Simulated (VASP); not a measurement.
Set up this calculation in VASP 6.6.1, as the native input.

| Quantity | Value |
| --- | --- |
| Task | single point |
| Functional | LDA |
| Potentials or basis | VASP PAW LDA potentials, release 64 (Zn, Se) |
| Cutoff | 500 eV |
| k mesh | 8 × 8 × 8 |
| Occupations | gaussian, width 0.01 eV |
| Spin | non-collinear spin, zero start, spin-orbit coupling |
| Starting moments | [[0.0, 0.0, 0.0], [0.0, 0.0, 0.0]] μB |
| Dipole correction | no |
| Further INCAR settings | ALGO = Normal; EDIFF = 1e-06; NBANDS = 30 |

The structure of ZnSe lies in POSCAR:

```
ZnSe
1.0
    0.0000000000      2.7837585820      2.7837585820
    2.7837585820      0.0000000000      2.7837585820
    2.7837585820      2.7837585820      0.0000000000
Zn Se
1 1
Direct
   -0.0017961328     -0.0017961328     -0.0017961328
    0.7500000000      0.7500000000      0.7500000000
```

This cell differs from its parent crystal: atom 1 moved by [-0.01, -0.01, -0.01] A.

One way to write it, as run:

INCAR

```
PREC     = Accurate       # precision mode
ENCUT    = 500            # plane-wave cutoff, eV
EDIFF    = 1E-6           # SCF threshold, eV
ISMEAR   = 0              # smearing method
SIGMA    = 0.01           # smearing width, eV
LREAL    = False          # projectors in reciprocal space
LASPH    = True           # aspherical terms in the spheres
NELM     = 200            # most SCF steps
ALGO     = Normal         # electronic algorithm
ISIF     = 2              # what is computed and relaxed
LWAVE    = False          # write WAVECAR
LCHARG   = False          # write CHGCAR
LNONCOLLINEAR= True           # non-collinear magnetism
MAGMOM   = 0 0 0 0 0 0    # initial moments
LORBIT   = 11             # projections on sites
LSORBIT  = True           # spin-orbit coupling
GGA_COMPAT= False        
LORBMOM  = True         
GGA      = CA             # functional
NBANDS   = 30             # bands
```

KPOINTS

```
regular mesh
0
Gamma
  8 8 8
```

Potentials or basis: VASP PAW LDA potentials, release 64 (Zn, Se).

Run with:

```sh
$ cat potpaw_LDA.64/Zn/POTCAR potpaw_LDA.64/Se/POTCAR > POTCAR
$ mpirun -np 1 vasp_ncl > vasp.out
```

It gave:

- Pressure: 0.4 GPa
- Largest force: 0.114 eV/Å
- Net moment: 0.00 μB per cell
- Valence electrons inside the program's atomic spheres: Zn 10.85; Se 3.92

Caveat: the cell differs from its parent crystal (atom 1 moved by [-0.01, -0.01, -0.01] A).

Run time: 8.7 min on 1 thread of Oxide Virtual Turin-like Processor, on a shared host, peak memory 0.33 GiB.
